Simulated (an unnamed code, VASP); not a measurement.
# BN in VASP and in the unnamed code

```
CELL_PARAMETERS angstrom
0.00000 3.49532 2.16609
1.25163 0.00000 2.16609
1.25163 3.49532 0.00000
ATOMIC_POSITIONS crystal
B 0.00005 0.00005 0.99995
N 0.79030 0.68150 0.14901
```

Alike in both runs: task single point; functional r2SCAN; k mesh 12 × 12 × 12; occupations gaussian, width 0.05 eV; no spin polarisation.

|  | VASP | unnamed code |
| --- | --- | --- |
| version | VASP 6.6.1 | unnamed code |
| potentials or method | VASP PAW PBE potentials, release 64 (B, N) | scalar-relativistic, plane waves, PAW |
| plane-wave cutoff (eV) | 520 | 500 |
| valence electrons in the cell | 8 | 8 |

The unnamed code gave:

| Item | Value |
| --- | --- |
| gap on the k mesh at the Fermi level (eV) | 1.04 |
| least direct gap on the mesh (eV) | 2.58 |
| rms of the force components (eV/Å) | 9.046 |

**Question.** Which values does VASP return?

**Answer.** gap on the k mesh at the Fermi level (eV): 1.06; least direct gap on the mesh (eV): 2.57; rms of the force components (eV/Å): 9.071.

VASP's potentials were made for PBE, not for r2SCAN. Atom by atom the forces differ by 0.044 eV/Å (rms over components).

How long it took:

|  | VASP | unnamed code |
| --- | --- | --- |
| wall time | not given | 15 s |
| run on | 1 core | 1 thread |
| processor | Intel Xeon 6975P-C (Granite Rapids) | Intel Xeon 6975P-C (Granite Rapids) |
| launch command | `mpirun -np 1 vasp_std > vasp.out` | `dft run input.yaml --threads 1 --pin off --max-ram 2560MiB --backend cpu --events-out ev --progress --plain --runs-dir out` |

Each time is that of a single run on a host shared with other jobs, which can slow it. A run may also have computed things that aren't shown. The unnamed code was a development build.
